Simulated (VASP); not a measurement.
# PaSi2 (P6/mmm) in VASP: single point with PBE

Aim: the single point of PaSi2 with PBE.

Program: VASP 6.6.1. These are calculated values, not measurements. Logs are shortened: lines on timing, memory, paths and dates and some standing lists are left out, and cuts for length are marked.

## 1. The cell of the first run

Symmetry: P6/mmm, No. 191, hexagonal system. The conventional cell has a = 4.055 Å, b = 4.055 Å, c = 3.933 Å, α = 90.00°, β = 90.00°, γ = 120.00°. Within 4.1 Å of Pa (site symmetry 6/mmm) lie 12 Si at 3.06 Å and 8 Pa at 3.93 to 4.06 Å. Within 3.1 Å of Si (site symmetry -6m2) lie 3 Si at 2.34 Å and 6 Pa at 3.06 Å.

## 2. Single point, PBE, collinear spin (18.67 Å³/atom)

INCAR reads:

```
PREC = Accurate ; ENCUT = 520
EDIFF = 1E-7 ; ISMEAR = 0
SIGMA = 0.05 ; LREAL = F
LASPH = T ; NELM = 150
ALGO = Normal ; ISIF = 2
LWAVE = F ; LCHARG = F
ISPIN = 2 ; MAGMOM = 0.05 0 0
LORBIT = 11 ; LMAXMIX = 6
GGA = PE ; NBANDS = 22
```

KPOINTS reads:

```
Automatic mesh
0
Gamma
  10 10 10
```

POSCAR reads:

```
PaSi2
1.0
    4.0550307021      0.0000000000      0.0000000000
   -2.0275153511      3.5117596012      0.0000000000
    0.0000000000      0.0000000000      3.9327353996
Pa Si
1 2
Direct
    0.0000000000      0.0000000000      0.0000000000
    0.3333333333      0.6666666667      0.5000000000
    0.6666666667      0.3333333333      0.5000000000
```

Potentials or basis: VASP PAW PBE potentials, release 64 (Pa, Si).

Started as:

```sh
cat potpaw_PBE.64/Pa/POTCAR potpaw_PBE.64/Si/POTCAR > POTCAR
mpirun -np 1 vasp_std > vasp.out
```

OUTCAR:

```text
PREC = Accurate
   ENCUT = 520
   EDIFF = 1E-7
   ISMEAR = 0
   LREAL = F
   LASPH = T
   NELM = 150
   ISIF = 2
   ISPIN = 2
   LORBIT = 11
   GGA = PE

 ion  position               nearest neighbor table
   1  0.000  0.000  0.000-   2 3.06   3 3.06   2 3.06   3 3.06   3 3.06   3 3.06   2 3.06   2 3.06
                             3 3.06   3 3.06   2 3.06   2 3.06
   2  0.333  0.667  0.500-   3 2.34   3 2.34   3 2.34   1 3.06   1 3.06   1 3.06   1 3.06   1 3.06
                             1 3.06
   3  0.667  0.333  0.500-   2 2.34   2 2.34   2 2.34   1 3.06   1 3.06   1 3.06   1 3.06   1 3.06
                             1 3.06

  LATTYP: Found a hexagonal cell.
 ALAT       =     4.0550307021
 C/A-ratio  =     0.9698410909

  Lattice vectors:

 A1 = (   4.0550307021,   0.0000000000,   0.0000000000)
 A2 = (  -2.0275153511,   3.5117596012,   0.0000000000)
 A3 = (   0.0000000000,   0.0000000000,   3.9327353996)

Analysis of symmetry for initial positions (statically):
=====================================================================
 Subroutine PRICEL returns:
 Original cell was already a primitive cell.

 Routine SETGRP: Setting up the symmetry group for a
 hexagonal supercell.

 Subroutine GETGRP returns: Found 24 space group operations
 (whereof 24 operations were pure point group operations)
 out of a pool of 24 trial point group operations.

The static configuration has the point symmetry D_6h.

Analysis of symmetry for dynamics (positions and initial velocities):
=====================================================================
 Subroutine PRICEL returns:
 Original cell was already a primitive cell.

 Routine SETGRP: Setting up the symmetry group for a
 hexagonal supercell.

 Subroutine GETGRP returns: Found 24 space group operations
 (whereof 24 operations were pure point group operations)
 out of a pool of 24 trial point group operations.

The dynamic configuration has the point symmetry D_6h.

Analysis of structural, dynamic, and magnetic symmetry:
=====================================================================
 Subroutine PRICEL returns:
 Original cell was already a primitive cell.

 Routine SETGRP: Setting up the symmetry group for a
 hexagonal supercell.

 Subroutine GETGRP returns: Found 24 space group operations
 (whereof 24 operations were pure point group operations)
 out of a pool of 24 trial point group operations.

The overall configuration has the point symmetry D_6h.

 Subroutine INISYM returns: Found 24 space group operations
 (whereof 24 operations are pure point group operations),
 and found     1 'primitive' translations

----------------------------------------------------------------------------------------

                                     Primitive cell

  volume of cell :      56.0033

  direct lattice vectors                    reciprocal lattice vectors
     4.055030702  0.000000000  0.000000000     0.246607257  0.142378766  0.000000000
    -2.027515351  3.511759601  0.000000000     0.000000000  0.284757533  0.000000000
     0.000000000  0.000000000  3.932735400     0.000000000  0.000000000  0.254275942

  length of vectors
     4.055030702  4.055030702  3.932735400     0.284757533  0.284757533  0.254275942

  position of ions in fractional coordinates (direct lattice)
     0.000000000  0.000000000  0.000000000
     0.333333333  0.666666667  0.500000000
     0.666666667  0.333333333  0.500000000

  ion indices of the primitive-cell ions
   primitive index   ion index
                 1           1
                 2           2
                 3           3

----------------------------------------------------------------------------------------

 KPOINTS: Automatic mesh

Automatic generation of k-mesh.
 Grid dimensions read from file:
 generate k-points for:   10   10   10

 Generating k-lattice:

  Cartesian coordinates                     Fractional coordinates (reciprocal lattice)
     0.024660726  0.014237877  0.000000000     0.100000000  0.000000000  0.000000000
     0.000000000  0.028475753  0.000000000     0.000000000  0.100000000  0.000000000
     0.000000000  0.000000000  0.025427594     0.000000000  0.000000000  0.100000000

  Length of vectors
     0.028475753  0.028475753  0.025427594

  Shift w.r.t. Gamma in fractional coordinates (k-lattice)
     0.000000000  0.000000000  0.000000000

 Subroutine IBZKPT returns following result:
 ===========================================

 Found     84 irreducible k-points:

 Following reciprocal coordinates:
            Coordinates               Weight
  0.000000  0.000000  0.000000      1.000000
  0.100000  0.000000  0.000000      6.000000
  0.200000  0.000000  0.000000      6.000000
  0.300000 -0.000000  0.000000      6.000000
  0.400000  0.000000  0.000000      6.000000
  0.500000 -0.000000  0.000000      3.000000
[... 16 lines left out ...]
  0.300000  0.100000  0.100000     24.000000
  0.400000  0.100000  0.100000     24.000000
 [... further k-points ...]
   k-points           NKPTS =     84   k-points in BZ     NKDIM =     84   number of bands    NBANDS=     22
   number of dos      NEDOS =    301   number of ions     NIONS =      3
   total plane-waves  NPLWV =  27000
   dimension x,y,z NGX =    30 NGY =   30 NGZ =   30
   dimension x,y,z NGXF=    60 NGYF=   60 NGZF=   60
   ions per type =               1   2
   NGX,Y,Z   is equivalent  to a cutoff of  12.30, 12.30, 12.68 a.u.
   NGXF,Y,Z  is equivalent  to a cutoff of  24.60, 24.60, 25.36 a.u.
 SYSTEM =  unknown system
   PREC   = accura    normal or accurate (medium, high low for compatibility)
   ISTART =      0    job   : 0-new  1-cont  2-samecut
   ICHARG =      2    charge: 1-file 2-atom 10-const
   ISPIN  =      2    spin polarized calculation?
   LNONCOLLINEAR =      F non collinear calculations
   LSORBIT =      F    spin-orbit coupling
   LASPH  =      T    aspherical Exc in radial PAW
   ENCUT  =  520.0 eV  38.22 Ry    6.18 a.u.   7.54  7.54  7.31*2*pi/ulx,y,z
   NELM   =    150;   NELMIN=  2; NELMDL= -5     # of ELM steps
   EDIFF  = 0.1E-06   stopping-criterion for ELM
   LREAL  =      F    real-space projection
   EDIFFG = 0.1E-05   stopping-criterion for IOM
   NSW    =      0    number of steps for IOM
   IBRION =     -1    ionic relax: 0-MD 1-quasi-New 2-CG
   NFREE  =      0    steps in history (QN), initial steepest desc. (CG)
   ISIF   =      2    stress and relaxation
   ISYM   =      2    0-nonsym 1-usesym 2-fastsym
   POTIM  = 0.5000    time-step for ionic-motion
   TEBEG  =    0.0;   TEEND  =   0.0 temperature during run
   PSTRESS=    0.0 pullay stress
   NELECT =      21.0000    total number of electrons
   NUPDOWN=      -1.0000    fix difference up-down
   EMIN   =  10.00;   EMAX   =-10.00  energy-range for DOS
[... 5 lines left out ...]
     AMIX     =   0.40;   BMIX     =  1.00
     AMIX_MAG =   1.60;   BMIX_MAG =  1.00
  volume/ion in A,a.u.               =      18.67       125.98
  Fermi-wavevector in a.u.,A,eV,Ry     =   1.180529  2.230877 18.961746  1.393649
  Thomas-Fermi vector in A             =   2.316820
   LORBIT       =     11    0 simple, 1 ext, 2 COOP (PROOUT), +10 PAW based schemes
   GGA     = PE    functional components
   LHFCALC =     F    Hartree Fock is set to
   AEXX    =    0.0000 exact exchange contribution
   IVDW    =     0    specifies the selected vdW correction
   LEPSILON=     F    determine dielectric tensor
   LRPA    =     F    only Hartree local field effects (RPA)
 spin polarized calculation
 Gauss-broadening in eV      SIGMA  =   0.05
  energy-cutoff  :      520.00
  volume of cell :       56.00
 maximum number of plane-waves:      1531
   NGX = 15   NGY = 15   NGZ = 15

 number of electron      20.9999999 magnetization       0.0001283

 number of electron      20.9999999 magnetization      -0.0000254

 Free energy of the ion-electron system (eV)
  ---------------------------------------------------
  ext. energy  EPLUGINS =         0.00000000
  ---------------------------------------------------
  free energy    TOTEN  =       -21.85679776 eV

  energy without entropy =      -21.85339065  energy(sigma->0) =      -21.85509421

 E-fermi :  10.8786     XC(G=0): -11.3932

 val. band max:       10.8755645391   @ k =   0.2000   0.0000   0.1000
 cond. band min:      10.8869325104   @ k =   0.1000   0.0000   0.3000
 fundamental gap:      0.0113679713
 Fermi energy:        10.8786104160

 spin component 1

 k-point     1 :       0.0000    0.0000    0.0000
  band No.  band energies     occupation
      1     -31.2079      1.00000
      2      -7.5359      1.00000
      3      -7.5279      1.00000
      4      -7.5279      1.00000
      5      -1.2109      1.00000
      6       7.1149      1.00000
[... 14 lines left out ...]
     21      14.6626      0.00000
     22      15.2002      0.00000
[... 552 lines left out ...]
  band No.  band energies     occupation
      1     -31.1814      1.00000
      2      -8.2189      1.00000
      3      -7.7222      1.00000
      4      -7.4823      1.00000
      5       1.6174      1.00000
      6       2.6023      1.00000
[... 14 lines left out ...]
     21      15.8629      0.00000
     22      16.7457      0.00000

 [... further k-points ...]

 spin component 2

 k-point     1 :       0.0000    0.0000    0.0000
  band No.  band energies     occupation
      1     -31.2078      1.00000
      2      -7.5360      1.00000
      3      -7.5279      1.00000
      4      -7.5279      1.00000
      5      -1.2109      1.00000
      6       7.1149      1.00000
[... 14 lines left out ...]
     21      14.6626      0.00000
     22      15.2002      0.00000
[... 552 lines left out ...]
  band No.  band energies     occupation
      1     -31.1814      1.00000
      2      -8.2189      1.00000
      3      -7.7222      1.00000
      4      -7.4824      1.00000
      5       1.6174      1.00000
      6       2.6023      1.00000
[... 14 lines left out ...]
     21      15.8629      0.00000
     22      16.7458      0.00000

 [... further k-points ...]

------------------------ aborting loop because EDIFF is reached ----------------------------------------

  FORCE on cell =-STRESS in cart. coord.  units (eV):
  Direction    XX          YY          ZZ          XY          YZ          ZX
  --------------------------------------------------------------------------------------
  -------------------------------------------------------------------------------------
  Total       -0.2197691     -0.2197691     -0.2397919      0.0000000      0.0000000      0.0000000
  in kB       -6.2872917     -6.2872917     -6.8601154      0.0000000      0.0000000      0.0000000
  external PRESSURE =      -6.4782329 kB  Pullay stress =       0.0000000 kB

 VOLUME and BASIS-vectors are now :
 -----------------------------------------------------------------------------
  energy-cutoff  :      520.00
  volume of cell :       56.00
      direct lattice vectors                 reciprocal lattice vectors
     4.055030702  0.000000000  0.000000000     0.246607257  0.142378766  0.000000000
    -2.027515351  3.511759601  0.000000000     0.000000000  0.284757533  0.000000000
     0.000000000  0.000000000  3.932735400     0.000000000  0.000000000  0.254275942

 POSITION                                       TOTAL-FORCE (eV/Angst)
 -----------------------------------------------------------------------------------
      0.00000      0.00000      0.00000         0.000000      0.000000      0.000000
     -0.00000      2.34117      1.96637        -0.000000      0.000000      0.000000
      2.02752      1.17059      1.96637        -0.000000      0.000000      0.000000
 -----------------------------------------------------------------------------------
    total drift:                                0.000000     -0.000000      0.000000

  FREE ENERGIE OF THE ION-ELECTRON SYSTEM (eV)
  ---------------------------------------------------
  free  energy   TOTEN  =       -21.8567977580 eV

  energy  without entropy=      -21.8533906535  energy(sigma->0) =      -21.85509421

 total charge

# of ion       s       p       d       f       tot
--------------------------------------------------
    1        2.132   5.898   1.255   1.338  10.623
    2        0.740   0.947   0.000   0.000   1.687
    3        0.740   0.947   0.000   0.000   1.687
--------------------------------------------------
tot          3.612   7.793   1.255   1.338  13.997

 magnetization (x)

# of ion       s       p       d       f       tot
--------------------------------------------------
    1        0.000   0.000  -0.000   0.000   0.000
    2       -0.000  -0.000   0.000   0.000  -0.000
    3       -0.000  -0.000   0.000   0.000  -0.000
--------------------------------------------------
tot         -0.000   0.000  -0.000   0.000   0.000
```

Run time: 1.7 min. Hardware: 1 thread of Intel Xeon 6975P-C (Granite Rapids), shared host; peak memory 0.32 GiB.

What came out:

```yaml
Free_energy: -21.8568 eV
Pressure: -0.6 GPa
Net_moment: 0.00 μB per cell
Valence_electrons_inside_the_program's_atomic_spheres: Pa 10.62; Si 1.69
```

Caveat: spin-orbit coupling is left out, which moves the levels of the heavy elements.
